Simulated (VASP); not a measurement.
Wanted: the native input for a VASP 6.6.1 run.

| Property | Result |
| --- | --- |
| Task | relaxation of cell and atoms |
| Functional | PBEsol |
| Potentials or basis | VASP PAW PBE potentials, release 64 (Se) |
| Cutoff | 500 eV |
| k mesh | 6 × 6 × 5 |
| Occupations | fermi-dirac, width 0.02 eV |
| Spin | no spin polarisation |
| Dipole correction | no |
| Further INCAR settings | ALGO = Normal; EDIFF = 1e-07; IBRION = 2; EDIFFG = -0.02; NSW = 80; ISIF = 3 |

The structure of Se lies in POSCAR:

```
Se
1.0
    4.3662000000      0.0000000000      0.0000000000
   -2.1831000000      3.7812400000      0.0000000000
    0.0000000000      0.0000000000      4.9536000000
Se
3
Direct
    0.2254000000      0.0000000000      0.3333333333
    0.0000000000      0.2254000000      0.6666666667
    0.7746000000      0.7746000000      0.0000000000
```

The input as run:

INCAR

```
PREC = Accurate
ENCUT = 500
EDIFF = 1E-7
ISMEAR = -1
SIGMA = 0.02
LREAL = False
LASPH = True
NELM = 120
ALGO = Normal
ISIF = 3
LWAVE = False
LCHARG = False
GGA = PS
IBRION = 2
NSW = 80
EDIFFG = -0.02
GGA_COMPAT = False
NELMIN = 4
```

KPOINTS

```
Automatic mesh
0
Gamma
  6 6 5
```

Potentials or basis: VASP PAW PBE potentials, release 64 (Se).

Launch:

```sh
$ cat potpaw_PBE.64/Se/POTCAR > POTCAR
$ mpirun -np 1 vasp_std > vasp.out
```

Results of the run:

```yaml
Relaxed_volume: 23.98 Å³/atom
Relaxed_cell: a = 4.020 Å, b = 4.020 Å, c = 5.140 Å, α = 90.00°, β = 90.00°, γ = 120.00°
Space_group_after_relaxing_to_0.1_Å: P3_121 (No. 152)
Energy_gained_by_relaxing: 24.1 meV/atom
Ionic_steps: 9
Pressure_after_relaxing: 0.0 GPa
Largest_force_after_relaxing: 0.012 eV/Å
Band_gap_on_the_k_mesh: 0.88 eV (least direct gap 0.94 eV)
```

Caveat: the PAW data sets were made with another functional, which shifts forces and pressure a little.

It took 4 min on 1 thread of Intel Xeon 8259CL, with other jobs on the host, peak memory 0.2 GiB.
